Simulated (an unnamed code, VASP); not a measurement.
# SnSO: VASP beside the unnamed code

INCAR

```
ALGO = Normal
DIPOL = 0.5 0.5 0.309
EDIFF = 1E-6
ENCUT = 520
GGA = PE
IDIPOL = 3
ISIF = 2
ISMEAR = -1
LASPH = True
LCHARG = False
LDIPOL = True
LREAL = False
LWAVE = False
NBANDS = 20
NELM = 60
PREC = Accurate
SIGMA = 0.02
```

The input KPOINTS:

```
k-points
0
Gamma
  12 12 1
```

File POSCAR:

```
SnSO
1.0
    3.4272698257      0.0000000000      0.0000000000
   -1.7136349129      2.9681027347      0.0000000000
    0.0000000000      0.0000000000     29.1107887816
Sn O S
1 1 1
Direct
    0.0000000000      0.0000000000      0.3160355339
    0.3333333333      0.6666666667      0.3476726431
    0.6666666667      0.3333333333      0.2637830086
```

Input for the unnamed code:

```yaml
crystal:
  lattice:
    - [3.4272698257, 0.0, 0.0]
    - [-1.7136349129, 2.9681027347, 0.0]
    - [0.0, 0.0, 29.1107887816]
  atoms:
    - { symbol: Sn, position: [0.0, 0.0, 0.3160355339] }
    - { symbol: O, position: [0.3333333333, 0.6666666667, 0.3476726431] }
    - { symbol: S, position: [0.6666666667, 0.3333333333, 0.2637830086] }
  periodic: [true, true, false]
kpoints:
  mp_grid: { grid: [12, 12, 1] }
  band_path:
    path: [[0.0, 0.0, 0.0], [0.5, 0.0, 0.0], [0.3333333333, 0.3333333333, 0.0]]
    npoints: 1
hamiltonian:
  xc: pbe
scf:
  occupations: { method: fermi_dirac, width: 0.02 }
  n_extra_bands: 4
output:
  forces: true
  stress: true
  eigenvalues: true
```

Alike in both runs: task single point; functional PBE; k mesh 12 × 12 × 1; occupations fermi-dirac, width 0.02 eV; no spin polarisation.

|  | VASP | unnamed code |
| --- | --- | --- |
| version | VASP 6.6.1 | unnamed code |
| potentials or method | VASP PAW PBE potentials, release 64 (Sn_d, O, S) | plane waves, PAW |
| plane-wave cutoff (eV) | 520 | 420 |
| valence electrons in the cell | 26 | 26 |

|  | VASP | unnamed code | unnamed code less VASP |
| --- | --- | --- | --- |
| gap on the k mesh at the Fermi level (eV) | 0.88 | 0.91 | +0.023 |
| rms of the force components (eV/Å) | 0.187 | 0.180 | -0.0077 |

Atom by atom the forces differ by 0.029 eV/Å (rms over components).

Time and hardware:

|  | VASP | unnamed code |
| --- | --- | --- |
| wall time | not given | 3.7 s |
| run on | 1 core | 4 threads |
| processor | Intel Xeon 6975P-C (Granite Rapids) | Arm Neoverse V2 |
| launch command | `mpirun -np 1 vasp_std > vasp.out` | `dft run input.yaml --threads 4 --pin off --max-ram 5529MiB --backend cpu --events-out ev --progress --plain --runs-dir out` |

Each run was timed once on a shared host, so it is rough. A run may also have computed things that aren't shown. The unnamed code was a development build. These times show the scale of the cost.
